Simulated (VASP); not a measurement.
# B (P4_2/m) in VASP: a series of runs

The runs below take B through single point, with PBE.

All numbers are computed with VASP 6.6.1; they aren't measurements. Logs are shortened: lines on timing, memory, paths and dates and some standing lists are left out, and cuts for length are marked.

## Step 1: The cell of the first run

The structure is tetragonal, space group P4_2/m (No. 84). Conventional cell: a = 3.240 Å, b = 3.240 Å, c = 3.939 Å, α = 90.00°, β = 90.00°, γ = 90.00°. B (site symmetry -4) has 10 B at 1.81 to 2.35 Å within 2.4 Å. B (site symmetry m) has 10 B at 1.72 to 2.35 Å within 2.4 Å.

## Step 2: Single point, PBE

Input file INCAR:

```
PREC = Accurate ; ENCUT = 500
EDIFF = 1E-6 ; ISMEAR = 0
SIGMA = 0.1 ; LREAL = F
LASPH = T ; NELM = 120
ALGO = Normal ; ISIF = 2
LWAVE = F ; LCHARG = F
GGA = PE ; NBANDS = 18
GGA_COMPAT = F
```

Input file KPOINTS:

```
Automatic mesh
0
Gamma
  12 12 10
```

Input file POSCAR:

```
B
1.0
    3.2402969286      0.0000000000      0.0000000000
    0.0000000000      3.2402969286      0.0000000000
    0.0000000000      0.0000000000      3.9391657208
B
6
Direct
    0.0000000000      0.0000000000      0.2500000000
    0.0000000000      0.0000000000      0.7500000000
    0.6054675395      0.2556807639      0.5000000000
    0.3945324605      0.7443192361      0.5000000000
    0.7443192361      0.6054675395      0.0000000000
    0.2556807639      0.3945324605      0.0000000000
```

Potentials or basis: VASP PAW PBE potentials, release 64 (B).

The run is started by

```bash
$ cat potpaw_PBE.64/B/POTCAR > POTCAR
$ mpirun -np 1 vasp_std > vasp.out
```

OUTCAR:

```text
PREC = Accurate
   ENCUT = 500
   EDIFF = 1E-6
   ISMEAR = 0
   LREAL = F
   LASPH = T
   NELM = 120
   ISIF = 2
   GGA = PE

 ion  position               nearest neighbor table
   1  0.000  0.000  0.250-   3 1.81   4 1.81   5 1.81   6 1.81   2 1.97   2 1.97
   2  0.000  0.000  0.750-   3 1.81   4 1.81   5 1.81   6 1.81   1 1.97   1 1.97
   3  0.605  0.256  0.500-   4 1.72   4 1.79   1 1.81   2 1.81
   4  0.395  0.744  0.500-   3 1.72   3 1.79   2 1.81   1 1.81
   5  0.744  0.605  0.000-   6 1.72   6 1.79   2 1.81   1 1.81
   6  0.256  0.395  0.000-   5 1.72   5 1.79   1 1.81   2 1.81

  LATTYP: Found a simple tetragonal cell.
 ALAT       =     3.2402969286
 C/A-ratio  =     1.2156804785

  Lattice vectors:

 A1 = (   3.2402969286,   0.0000000000,   0.0000000000)
 A2 = (   0.0000000000,   3.2402969286,   0.0000000000)
 A3 = (   0.0000000000,   0.0000000000,   3.9391657208)

Analysis of symmetry for initial positions (statically):
=====================================================================
 Subroutine PRICEL returns:
 Original cell was already a primitive cell.

 Routine SETGRP: Setting up the symmetry group for a
 simple tetragonal supercell.

 Subroutine GETGRP returns: Found  8 space group operations
 (whereof  4 operations were pure point group operations)
 out of a pool of 16 trial point group operations.

The static configuration has the point symmetry C_2h.
 The point group associated with its full space group is C_4h.

Analysis of symmetry for dynamics (positions and initial velocities):
=====================================================================
 Subroutine PRICEL returns:
 Original cell was already a primitive cell.

 Routine SETGRP: Setting up the symmetry group for a
 simple tetragonal supercell.

 Subroutine GETGRP returns: Found  8 space group operations
 (whereof  4 operations were pure point group operations)
 out of a pool of 16 trial point group operations.

The dynamic configuration has the point symmetry C_2h.
 The point group associated with its full space group is C_4h.

 Subroutine INISYM returns: Found  8 space group operations
 (whereof  4 operations are pure point group operations),
 and found     1 'primitive' translations

----------------------------------------------------------------------------------------

                                     Primitive cell

  volume of cell :      41.3594

  direct lattice vectors                    reciprocal lattice vectors
     3.240296929  0.000000000  0.000000000     0.308613693  0.000000000  0.000000000
     0.000000000  3.240296929  0.000000000     0.000000000  0.308613693  0.000000000
     0.000000000  0.000000000  3.939165721     0.000000000  0.000000000  0.253860861
[... 101 lines left out ...]
   TEBEG  =    0.0;   TEEND  =   0.0 temperature during run
   PSTRESS=    0.0 pullay stress
   NELECT =      18.0000    total number of electrons
   NUPDOWN=      -1.0000    fix difference up-down
   EMIN   =  10.00;   EMAX   =-10.00  energy-range for DOS
   EFERMI =   0.00;   METHOD = LEGACY
   ISMEAR =     0;   SIGMA  =   0.10  broadening in eV -4-tet -1-fermi 0-gaus
   EFERMI_NEDOS =   21; number of points for ismear=-14 and -15
   IALGO  =     38    algorithm
   IMIX   =      4    mixing-type and parameters
     AMIX     =   0.40;   BMIX     =  1.00
     AMIX_MAG =   1.60;   BMIX_MAG =  1.00
  volume/ion in A,a.u.               =       6.89        46.52
  Fermi-wavevector in a.u.,A,eV,Ry     =   1.240626  2.344444 20.941462  1.539154
  Thomas-Fermi vector in A             =   2.375059
   LORBIT       =      0    0 simple, 1 ext, 2 COOP (PROOUT), +10 PAW based schemes
   GGA     = PE    functional components
   LHFCALC =     F    Hartree Fock is set to
   AEXX    =    0.0000 exact exchange contribution
   IVDW    =     0    specifies the selected vdW correction
   LEPSILON=     F    determine dielectric tensor
   LRPA    =     F    only Hartree local field effects (RPA)
 non-spin polarized calculation
 Gauss-broadening in eV      SIGMA  =   0.10
  energy-cutoff  :      500.00
  volume of cell :       41.36
 maximum number of plane-waves:      1072
   NGX = 11   NGY = 11   NGZ = 15

 number of electron      18.0000000 magnetization

 Free energy of the ion-electron system (eV)
  ---------------------------------------------------
  ext. energy  EPLUGINS =         0.00000000
  ---------------------------------------------------
  free energy    TOTEN  =       -34.54887580 eV

  energy without entropy =      -34.54238745  energy(sigma->0) =      -34.54563163

 E-fermi :   7.3854     XC(G=0): -12.1502

 val. band max:        7.3844731316   @ k =  -0.2500   0.1667  -0.1000
 cond. band min:       7.3862970091   @ k =  -0.4167   0.3333  -0.2000
 fundamental gap:      0.0018238775
 Fermi energy:         7.3854089058

 k-point     1 :       0.0000    0.0000    0.0000
  band No.  band energies     occupation
      1      -8.9659      2.00000
      2      -2.0686      2.00000
      3      -1.0995      2.00000
      4       1.0177      2.00000
      5       1.7833      2.00000
      6       1.7833      2.00000
[... 481 lines left out ...]
      5       1.1052      2.00000
      6       1.8028      2.00000
[... 10 lines left out ...]
     17      17.7031      0.00000
     18      18.3077      0.00000

 [... further k-points ...]

------------------------ aborting loop because EDIFF is reached ----------------------------------------

  FORCE on cell =-STRESS in cart. coord.  units (eV):
  Direction    XX          YY          ZZ          XY          YZ          ZX
  --------------------------------------------------------------------------------------
  -------------------------------------------------------------------------------------
  Total       -0.0011572     -0.0011572     -0.0121269     -0.0000003      0.0000000      0.0000000
  in kB       -0.0448261     -0.0448261     -0.4697726     -0.0000100      0.0000000      0.0000000
  external PRESSURE =      -0.1864749 kB  Pullay stress =       0.0000000 kB

 VOLUME and BASIS-vectors are now :
 -----------------------------------------------------------------------------
  energy-cutoff  :      500.00
  volume of cell :       41.36
      direct lattice vectors                 reciprocal lattice vectors
     3.240296929  0.000000000  0.000000000     0.308613693  0.000000000  0.000000000
     0.000000000  3.240296929  0.000000000     0.000000000  0.308613693  0.000000000
     0.000000000  0.000000000  3.939165721     0.000000000  0.000000000  0.253860861

 POSITION                                       TOTAL-FORCE (eV/Angst)
 -----------------------------------------------------------------------------------
      0.00000      0.00000      0.98479        -0.000000      0.000000     -0.000000
      0.00000      0.00000      2.95437        -0.000000      0.000000      0.000000
      1.96189      0.82848      1.96958        -0.010747      0.004842     -0.000000
      1.27840      2.41182      1.96958         0.010747     -0.004842      0.000000
      2.41182      1.96189      0.00000        -0.004842     -0.010747     -0.000000
      0.82848      1.27840      0.00000         0.004842      0.010747      0.000000
 -----------------------------------------------------------------------------------
    total drift:                               -0.000000      0.000000      0.000000

  FREE ENERGIE OF THE ION-ELECTRON SYSTEM (eV)
  ---------------------------------------------------
  free  energy   TOTEN  =       -34.5488758043 eV

  energy  without entropy=      -34.5423874476  energy(sigma->0) =      -34.54563163
```

stdout:

```text
POSCAR found type information on POSCAR B
 POSCAR found :  1 types and       6 ions
 scaLAPACK will be used
 LDA part: xc-table for (Slater+PW92), standard interpolation
 POSCAR, INCAR and KPOINTS ok, starting setup
 FFT: planning ... GRIDC
 FFT: planning ... GRID_SOFT
 FFT: planning ... GRID
 WAVECAR not read
 entering main loop
```

Run time: 1.9 min. Hardware: 1 thread of Intel Xeon 8481C, shared host; peak memory 0.22 GiB.

What came out:

```
Free energy            : -34.5489 eV
Pressure               : 0.0 GPa
Largest force          : 0.012 eV/Å
Band gap on the k mesh : zero (bands 9 and 10 overlap by 5.26 eV)
```

Forces in eV/Å, atoms in the order of the input:
```
B    0.000  0.000  0.000
B    0.000  0.000  0.000
B   -0.011  0.005  0.000
B    0.011 -0.005  0.000
B   -0.005 -0.011  0.000
B    0.005  0.011  0.000
```

Levels at points of the mesh, in eV from the Fermi level:
```
           k point  band 7  band 8  band 9  band 10  band 11  band 12
(0.00, 0.00, 0.00)   -3.53   -1.26    0.92     0.92     1.17     4.97
(0.50, 0.00, 0.00)   -4.52   -3.13   -1.78     2.00     2.33     2.47
(0.50, 0.50, 0.00)   -2.98   -2.95   -2.45    -1.48    -1.48    -1.30
(0.00, 0.00, 0.50)   -2.00   -2.00   -1.62    -1.62     0.96     0.96
(0.50, 0.00, 0.50)   -1.55   -1.40    0.13     0.36     2.66     3.84
(0.50, 0.50, 0.50)   -7.26   -7.26    3.64     3.64     4.20     4.20
```

## Step 3: Single point, PBE

This run uses another cell than the first one, of 6.41 Å³/atom.

Input file INCAR:

```
PREC     = Accurate       # precision mode
ENCUT    = 500            # plane-wave cutoff, eV
EDIFF    = 1E-6           # SCF threshold, eV
ISMEAR   = 0              # smearing method
SIGMA    = 0.1            # smearing width, eV
LREAL    = False          # projectors in reciprocal space
LASPH    = True           # aspherical terms in the spheres
NELM     = 120            # most SCF steps
ALGO     = Normal         # electronic algorithm
ISIF     = 2              # what is computed and relaxed
LWAVE    = False          # write WAVECAR
LCHARG   = True           # write CHGCAR
GGA      = PE             # functional
LELF     = True           # ELF
LVHAR    = True         
NBANDS   = 18             # bands
GGA_COMPAT= False
```

Input file KPOINTS:

```
regular mesh
0
Gamma
  6 6 4
```

Input file POSCAR:

```
B
1.0
    2.8864738700      0.0000000000      0.0000000000
    0.0000000000      2.8864738700      0.0000000000
    0.0000000000      0.0000000000      4.6188564800
B
6
Direct
    0.0000000000      0.0000000000      0.2500000000
    0.0000000000      0.0000000000      0.7500000000
    0.6566823100      0.2368163300      0.5000000000
    0.3433176900      0.7631836700      0.5000000000
    0.7631836700      0.6566823100      0.0000000000
    0.2368163300      0.3433176900      0.0000000000
```

Potentials or basis: VASP PAW PBE potentials, release 64 (B).

The run is started by

```bash
$ cat potpaw_PBE.64/B/POTCAR > POTCAR
$ mpirun -np 1 vasp_std > vasp.out
```

It took 14 s on 1 thread of Intel Xeon 8481C, shared host; peak memory 0.15 GiB.

Results (log left out):

* Free energy: -31.4809 eV
* Pressure: 53.9 GPa
* Largest force: 4.505 eV/Å
* Band gap on the k mesh: zero (bands 9 and 10 overlap by 3.37 eV)

Forces in eV/Å, atoms in the order of the input:
```
B    0.000  0.000  0.000
B    0.000  0.000  0.000
B   -2.623  3.663  0.000
B    2.623 -3.663  0.000
B   -3.663 -2.623  0.000
B    3.663  2.623  0.000
```

Stress tensor (GPa, compression positive):
```
58.71  0.00  0.00
 0.00 58.71  0.00
 0.00  0.00 44.36
```

Levels at points of the mesh, in eV from the Fermi level:
```tsv
k point	band 6	band 7	band 8	band 9	band 10	band 11	band 12	band 13
(0.00, 0.00, 0.00)	-2.39	-2.25	-1.10	0.51	0.89	0.98	0.98	6.77
(0.50, 0.00, 0.00)	-5.94	-1.69	-0.50	0.09	1.91	2.97	3.12	6.04
(0.50, 0.50, 0.00)	-3.98	-3.98	-3.03	-2.76	-2.71	-2.71	-0.85	7.06
(0.00, 0.00, 0.50)	-1.95	-1.81	-1.81	-0.93	-0.93	-0.32	-0.32	8.78
(0.50, 0.00, 0.50)	-1.31	-0.98	-0.65	-0.47	0.19	0.20	1.33	6.08
(0.50, 0.50, 0.50)	-6.70	-5.71	-5.71	0.19	0.19	1.21	1.21	6.99
```

Caveat: the k points lie up to 0.36 Å⁻¹ apart, too coarse for converged energies and pressures of a metal; forces of over 1 eV/Å act on the atoms, so gaps and moduli don't describe the material at rest.

The gap in the log of VASP goes by the Fermi energy; the results here count the filled bands.